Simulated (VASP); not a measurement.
# HfC (Fm-3m) in VASP: single point with r2SCAN

Aim: the single point of HfC with r2SCAN.

Program: VASP 6.6.1. These are calculated values, not measurements. Logs are shortened: lines on timing, memory, paths and dates and some standing lists are left out, and cuts for length are marked.

## 1. The cell of the first run

The structure is cubic, space group Fm-3m (No. 225). Conventional cell: a = 4.758 Å, b = 4.758 Å, c = 4.758 Å, α = 90.00°, β = 90.00°, γ = 90.00°. C (site symmetry m-3m) has 6 Hf at 2.38 Å within 3.1 Å. Hf (site symmetry m-3m) has 6 C at 2.38 Å within 3.1 Å.

## 2. Single point, r2SCAN

The input, POSCAR:

```
HfC
1.0
    0.0000000000      2.3787670000      2.3787670000
    2.3787670000      0.0000000000      2.3787670000
    2.3787670000      2.3787670000      0.0000000000
C Hf
1 1
Direct
    0.0000000000      0.0000000000      0.0000000000
    0.5000000000      0.5000000000      0.5000000000
```

The input, INCAR.step1:

```
PREC = Accurate
ENCUT = 660
ISMEAR = -1
SIGMA = 0.1416
LREAL = F
LASPH = T
NELM = 120
NBANDS = 14
GGA = PE
ALGO = Normal
EDIFF = 1E-5
LWAVE = T
LCHARG = F
GGA_COMPAT = F
```

The input, INCAR.step2:

```
PREC = Accurate
ENCUT = 660
EDIFF = 1E-6
ISMEAR = -1
SIGMA = 0.1416
LREAL = F
LASPH = T
NELM = 120
ALGO = Normal
ISIF = 2
LWAVE = F
LCHARG = F
METAGGA = R2SCAN
LMIXTAU = T
NBANDS = 14
ISTART = 1
GGA_COMPAT = F
```

The input, KPOINTS:

```
regular mesh
0
Gamma
  12 12 12
```

Potentials or basis: VASP PAW PBE potentials, release 64 (C, Hf_pv).

On the command line:

```
$ cat potpaw_PBE.64/C/POTCAR potpaw_PBE.64/Hf_pv/POTCAR > POTCAR
$ cp INCAR.step1 INCAR
$ mpirun -np 1 vasp_std > vasp.out
$ cp INCAR.step2 INCAR
$ mpirun -np 1 vasp_std > vasp.out
```

OUTCAR:

```text
PREC = Accurate
   ENCUT = 660
   EDIFF = 1E-6
   ISMEAR = -1
   LREAL = F
   LASPH = T
   NELM = 120
   ISIF = 2
   METAGGA = R2SCAN
   ISTART = 1

 ion  position               nearest neighbor table
   1  0.000  0.000  0.000-   2 2.38   2 2.38   2 2.38   2 2.38   2 2.38   2 2.38
   2  0.500  0.500  0.500-   1 2.38   1 2.38   1 2.38   1 2.38   1 2.38   1 2.38

  LATTYP: Found a face centered cubic cell.
 ALAT       =     4.7575340000

  Lattice vectors:

 A1 = (   0.0000000000,   2.3787670000,   2.3787670000)
 A2 = (   2.3787670000,   0.0000000000,   2.3787670000)
 A3 = (   2.3787670000,   2.3787670000,   0.0000000000)

Analysis of symmetry for initial positions (statically):
=====================================================================
 Subroutine PRICEL returns:
 Original cell was already a primitive cell.

 Routine SETGRP: Setting up the symmetry group for a
 face centered cubic supercell.

 Subroutine GETGRP returns: Found 48 space group operations
 (whereof 48 operations were pure point group operations)
 out of a pool of 48 trial point group operations.

The static configuration has the point symmetry O_h .

Analysis of symmetry for dynamics (positions and initial velocities):
=====================================================================
 Subroutine PRICEL returns:
 Original cell was already a primitive cell.

 Routine SETGRP: Setting up the symmetry group for a
 face centered cubic supercell.

 Subroutine GETGRP returns: Found 48 space group operations
 (whereof 48 operations were pure point group operations)
 out of a pool of 48 trial point group operations.

The dynamic configuration has the point symmetry O_h .

 Subroutine INISYM returns: Found 48 space group operations
 (whereof 48 operations are pure point group operations),
 and found     1 'primitive' translations

----------------------------------------------------------------------------------------

                                     Primitive cell

  volume of cell :      26.9207

  direct lattice vectors                    reciprocal lattice vectors
     0.000000000  2.378767000  2.378767000    -0.210192928  0.210192928  0.210192928
     2.378767000  0.000000000  2.378767000     0.210192928 -0.210192928  0.210192928
     2.378767000  2.378767000  0.000000000     0.210192928  0.210192928 -0.210192928

  length of vectors
     3.364084553  3.364084553  3.364084553     0.364064830  0.364064830  0.364064830

  position of ions in fractional coordinates (direct lattice)
     0.000000000  0.000000000  0.000000000
     0.500000000  0.500000000  0.500000000

  ion indices of the primitive-cell ions
   primitive index   ion index
                 1           1
                 2           2

----------------------------------------------------------------------------------------

 KPOINTS: regular mesh

Automatic generation of k-mesh.
 Grid dimensions read from file:
 generate k-points for:   12   12   12

 Generating k-lattice:

  Cartesian coordinates                     Fractional coordinates (reciprocal lattice)
    -0.017516077  0.017516077  0.017516077     0.083333333  0.000000000  0.000000000
     0.017516077 -0.017516077  0.017516077     0.000000000  0.083333333  0.000000000
     0.017516077  0.017516077 -0.017516077     0.000000000  0.000000000  0.083333333

  Length of vectors
     0.030338736  0.030338736  0.030338736

  Shift w.r.t. Gamma in fractional coordinates (k-lattice)
     0.000000000  0.000000000  0.000000000

 Subroutine IBZKPT returns following result:
 ===========================================

 Found     72 irreducible k-points:

 Following reciprocal coordinates:
            Coordinates               Weight
  0.000000  0.000000  0.000000      1.000000
  0.083333  0.000000  0.000000      8.000000
  0.166667  0.000000  0.000000      8.000000
  0.250000  0.000000  0.000000      8.000000
  0.333333  0.000000  0.000000      8.000000
  0.416667  0.000000  0.000000      8.000000
[... 16 lines left out ...]
  0.500000  0.166667  0.000000     24.000000
 -0.416667  0.166667  0.000000     24.000000
 [... further k-points ...]
   k-points           NKPTS =     72   k-points in BZ     NKDIM =     72   number of bands    NBANDS=     14
   number of dos      NEDOS =    301   number of ions     NIONS =      2
   total plane-waves  NPLWV =  21952
   dimension x,y,z NGX =    28 NGY =   28 NGZ =   28
   dimension x,y,z NGXF=    56 NGYF=   56 NGZF=   56
   ions per type =               1   1
   NGX,Y,Z   is equivalent  to a cutoff of  13.84, 13.84, 13.84 a.u.
   NGXF,Y,Z  is equivalent  to a cutoff of  27.67, 27.67, 27.67 a.u.
 SYSTEM =  unknown system
   PREC   = accura    normal or accurate (medium, high low for compatibility)
   ISTART =      1    job   : 0-new  1-cont  2-samecut
   ICHARG =      0    charge: 1-file 2-atom 10-const
   ISPIN  =      1    spin polarized calculation?
   LNONCOLLINEAR =      F non collinear calculations
   LSORBIT =      F    spin-orbit coupling
   LASPH  =      T    aspherical Exc in radial PAW
   ENCUT  =  660.0 eV  48.51 Ry    6.96 a.u.   7.05  7.05  7.05*2*pi/ulx,y,z
   NELM   =    120;   NELMIN=  2; NELMDL=  0     # of ELM steps
   EDIFF  = 0.1E-05   stopping-criterion for ELM
   LREAL  =      F    real-space projection
   EDIFFG = 0.1E-04   stopping-criterion for IOM
   NSW    =      0    number of steps for IOM
   IBRION =     -1    ionic relax: 0-MD 1-quasi-New 2-CG
   NFREE  =      0    steps in history (QN), initial steepest desc. (CG)
   ISIF   =      2    stress and relaxation
   ISYM   =      2    0-nonsym 1-usesym 2-fastsym
   POTIM  = 0.5000    time-step for ionic-motion
   TEBEG  =    0.0;   TEEND  =   0.0 temperature during run
   PSTRESS=    0.0 pullay stress
   NELECT =      14.0000    total number of electrons
   NUPDOWN=      -1.0000    fix difference up-down
   EMIN   =  10.00;   EMAX   =-10.00  energy-range for DOS
   EFERMI =   0.00;   METHOD = LEGACY
   ISMEAR =    -1;   SIGMA  =   0.14  broadening in eV -4-tet -1-fermi 0-gaus
   EFERMI_NEDOS =   21; number of points for ismear=-14 and -15
   IALGO  =     38    algorithm
   IMIX   =      4    mixing-type and parameters
     AMIX     =   0.40;   BMIX     =  1.00
     AMIX_MAG =   1.60;   BMIX_MAG =  1.00
  volume/ion in A,a.u.               =      13.46        90.83
  Fermi-wavevector in a.u.,A,eV,Ry     =   1.316504  2.487832 23.581393  1.733183
  Thomas-Fermi vector in A             =   2.446612
   LORBIT       =      0    0 simple, 1 ext, 2 COOP (PROOUT), +10 PAW based schemes
   METAGGA = R2SCAN    functional components
   LHFCALC =     F    Hartree Fock is set to
   AEXX    =    0.0000 exact exchange contribution
   IVDW    =     0    specifies the selected vdW correction
   LEPSILON=     F    determine dielectric tensor
   LRPA    =     F    only Hartree local field effects (RPA)
 non-spin polarized calculation
  energy-cutoff  :      660.00
  volume of cell :       26.92
 maximum number of plane-waves:      1056
   NGX = 15   NGY = 15   NGZ = 15

 number of electron      13.9999999 magnetization

 Free energy of the ion-electron system (eV)
  ---------------------------------------------------
  ext. energy  EPLUGINS =         0.00000000
  ---------------------------------------------------
  free energy    TOTEN  =       -57.23899031 eV

  energy without entropy =      -57.22204982  energy(sigma->0) =      -57.23052007

 E-fermi :   5.3990     XC(G=0): -12.7275

 val. band max:        5.3339294853   @ k =   0.0833   0.0000   0.0000
 cond. band min:       5.4599516549   @ k =   0.5000   0.4167   0.0000
 fundamental gap:      0.1260221695
 Fermi energy:         5.3990108277

 k-point     1 :       0.0000    0.0000    0.0000
  band No.  band energies     occupation
      1     -25.7157      2.00000
      2     -25.7157      2.00000
      3     -25.7157      2.00000
      4      -7.2996      2.00000
      5       6.3476      0.00246
      6       6.3476      0.00246
      7       6.3476      0.00246
      8       6.9807      0.00003
      9       6.9807      0.00003
     10       6.9807      0.00003
     11       8.7032      0.00000
     12       8.7033      0.00000
     13      12.0258      0.00000
     14      16.9569      0.00000

 k-point     2 :       0.0833    0.0000    0.0000
  band No.  band energies     occupation
      1     -25.7527      2.00000
      2     -25.7192      2.00000
      3     -25.7192      2.00000
      4      -7.1405      2.00000
      5       5.3339      1.22585
      6       5.6199      0.34739
      7       5.6199      0.34738
      8       7.2648      0.00000
      9       7.2648      0.00000
     10       7.5513      0.00000
     11       9.4918      0.00000
     12       9.4918      0.00000
     13      12.4473      0.00000
     14      17.4049      0.00000

 k-point     3 :       0.1667    0.0000    0.0000
  band No.  band energies     occupation
      1     -25.8526      2.00000
      2     -25.7290      2.00000
      3     -25.7290      2.00000
      4      -6.6841      2.00000
      5       3.8519      1.99996
      6       4.5771      1.99399
      7       4.5771      1.99399
      8       7.7787      0.00000
      9       7.7788      0.00000
     10       8.0216      0.00000
     11      11.0239      0.00000
     12      11.0239      0.00000
     13      13.4233      0.00000
     14      17.7107      0.00000

 k-point     4 :       0.2500    0.0000    0.0000
  band No.  band energies     occupation
      1     -25.9857      2.00000
      2     -25.7422      2.00000
      3     -25.7422      2.00000
      4      -5.9901      2.00000
      5       2.3520      2.00000
      6       3.6805      1.99999
      7       3.6805      1.99999
      8       8.4857      0.00000
      9       8.5281      0.00000
     10       8.5282      0.00000
     11      12.7273      0.00000
     12      12.7273      0.00000
     13      14.3433      0.00000
     14      17.7102      0.00000

 k-point     5 :       0.3333    0.0000    0.0000
  band No.  band energies     occupation
      1     -26.1153      2.00000
      2     -25.7554      2.00000
      3     -25.7554      2.00000
      4      -5.1547      2.00000
      5       0.9754      2.00000
      6       3.0137      2.00000
      7       3.0137      2.00000
      8       9.1680      0.00000
      9       9.4301      0.00000
     10       9.4301      0.00000
     11      14.3473      0.00000
[... 276 lines left out ...]
 k-point    22 :       0.4167    0.1667    0.0000
  band No.  band energies     occupation
      1     -26.1271      2.00000
      2     -25.8197      2.00000
      3     -25.8038      2.00000
      4      -4.9079      2.00000
      5       0.8019      2.00000
      6       2.8094      2.00000
      7       3.4287      2.00000
      8       7.5718      0.00000
      9      10.7206      0.00000
     10      11.0301      0.00000
     11      13.1253      0.00000
     12      13.7815      0.00000
     13      16.5803      0.00000
     14      17.7047      0.00000

 k-point    23 :       0.5000    0.1667    0.0000
  band No.  band energies     occupation
      1     -26.1828      2.00000
      2     -25.8453      2.00000
      3     -25.8006      2.00000
      4      -4.4078      2.00000
      5       0.2363      2.00000
      6       2.5500      2.00000
      7       2.9697      2.00000
      8       8.5675      0.00000
      9      10.8783      0.00000
     10      11.1734      0.00000
     11      13.7043      0.00000
     12      14.5503      0.00000
     13      16.3472      0.00000
     14      17.7020      0.00000

 k-point    24 :      -0.4167    0.1667    0.0000
  band No.  band energies     occupation
      1     -26.1882      2.00000
      2     -25.8632      2.00000
      3     -25.7879      2.00000
      4      -4.2610      2.00000
      5       0.0478      2.00000
      6       2.5880      2.00000
      7       2.7261      2.00000
      8       9.6560      0.00000
      9      10.3677      0.00000
     10      10.6106      0.00000
     11      13.7791      0.00000
     12      15.2245      0.00000
     13      15.8849      0.00000
     14      17.7078      0.00000

 [... further k-points ...]

------------------------ aborting loop because EDIFF is reached ----------------------------------------

  FORCE on cell =-STRESS in cart. coord.  units (eV):
  Direction    XX          YY          ZZ          XY          YZ          ZX
  --------------------------------------------------------------------------------------
  -------------------------------------------------------------------------------------
  Total       -2.8749202     -2.8749202     -2.8749202     -0.0000000     -0.0000000      0.0000000
  in kB     -171.1002582   -171.1002582   -171.1002582     -0.0000000     -0.0000000      0.0000000
  external PRESSURE =    -171.1002582 kB  Pullay stress =       0.0000000 kB

 VOLUME and BASIS-vectors are now :
 -----------------------------------------------------------------------------
  energy-cutoff  :      660.00
  volume of cell :       26.92
      direct lattice vectors                 reciprocal lattice vectors
     0.000000000  2.378767000  2.378767000    -0.210192928  0.210192928  0.210192928
     2.378767000  0.000000000  2.378767000     0.210192928 -0.210192928  0.210192928
     2.378767000  2.378767000  0.000000000     0.210192928  0.210192928 -0.210192928

 POSITION                                       TOTAL-FORCE (eV/Angst)
 -----------------------------------------------------------------------------------
      0.00000      0.00000      0.00000        -0.000000     -0.000000     -0.000000
      2.37877      2.37877      2.37877         0.000000      0.000000      0.000000
 -----------------------------------------------------------------------------------
    total drift:                                0.000000      0.000000      0.000000

  FREE ENERGIE OF THE ION-ELECTRON SYSTEM (eV)
  ---------------------------------------------------
  free  energy   TOTEN  =       -57.2389903119 eV

  energy  without entropy=      -57.2220498192  energy(sigma->0) =      -57.23052007
```

It took 2.6 min on 1 thread of Intel Xeon (Emerald Rapids), shared host; peak memory 0.19 GiB.

Results:

- Free energy: -57.2390 eV
- Pressure: -17.1 GPa
- Band gap on the k mesh: zero (bands 7 and 8 overlap by 1.41 eV)

Levels at points of the mesh, in eV from the Fermi level:
```tsv
k point	band 3	band 4	band 5	band 6	band 7	band 8	band 9	band 10	band 11	band 12
(0.00, 0.00, 0.00)	-31.11	-12.70	0.95	0.95	0.95	1.58	1.58	1.58	3.30	3.30
(0.50, 0.00, 0.00)	-31.17	-9.35	-6.02	-2.93	-2.93	5.23	5.23	5.73	6.62	11.01
(0.50, 0.50, 0.00)	-31.29	-10.86	-2.87	-1.41	-0.26	-0.26	5.05	6.50	6.50	8.25
```

Caveat: the cell stands under tension; the PAW data sets were made with another functional, which shifts forces and pressure a little; spin-orbit coupling is left out, which moves the levels of the heavy elements.

The gap in the log of VASP goes by the Fermi energy; the results here count the filled bands.